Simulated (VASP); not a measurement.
Write the native input for VASP 6.6.1 that does the following.

| Item | Value |
| --- | --- |
| Task | single point |
| Functional | PBEsol |
| Potentials or basis | VASP PAW PBE potentials, release 64 (Co, Si) |
| Cutoff | 520 eV |
| k mesh | 14 × 14 × 14 |
| Occupations | gaussian, width 0.1 eV |
| Spin | no spin polarisation |
| Dipole correction | no |
| Further INCAR settings | ALGO = Normal; EDIFF = 1e-06; NBANDS = 16 |

The structure of CoSi2 lies in POSCAR:

```
CoSi2
1.0
    0.0000000000      2.6562384327      2.6562384327
    2.6562384327      0.0000000000      2.6562384327
    2.6562384327      2.6562384327      0.0000000000
Co Si
1 2
Direct
    0.0000000000      0.0000000000      0.0000000000
    0.2500000000      0.2500000000      0.2500000000
    0.7500000000      0.7500000000      0.7500000000
```

The input as run:

INCAR

```
ALGO     = Normal         # electronic algorithm
EDIFF    = 1E-6           # SCF threshold, eV
ENCUT    = 520            # plane-wave cutoff, eV
GGA      = PS             # functional
ISIF     = 2              # what is computed and relaxed
ISMEAR   = 0              # smearing method
LASPH    = T              # aspherical terms in the spheres
LCHARG   = F              # write CHGCAR
LREAL    = F              # projectors in reciprocal space
LWAVE    = F              # write WAVECAR
NBANDS   = 16             # bands
NELM     = 60             # most SCF steps
PREC     = Accurate       # precision mode
SIGMA    = 0.1            # smearing width, eV
```

KPOINTS

```
k-points
0
Gamma
  14 14 14
```

Potentials or basis: VASP PAW PBE potentials, release 64 (Co, Si).

Launch:

```console
$ cat potpaw_PBE.64/Co/POTCAR potpaw_PBE.64/Si/POTCAR > POTCAR
$ mpirun -np 1 vasp_std > vasp.out
```

Results of the run:

```yaml
Pressure: 0.0 GPa
Band_gap_on_the_k_mesh: zero (an odd number of electrons rules out a gap without spin polarisation)
```

Caveat: the PAW data sets were made with another functional, which shifts forces and pressure a little; the run has no spin polarisation.

Run time: 39 s on 1 thread of AMD EPYC 9R14 (Zen 4) (shared host), peak memory 0.17 GiB.
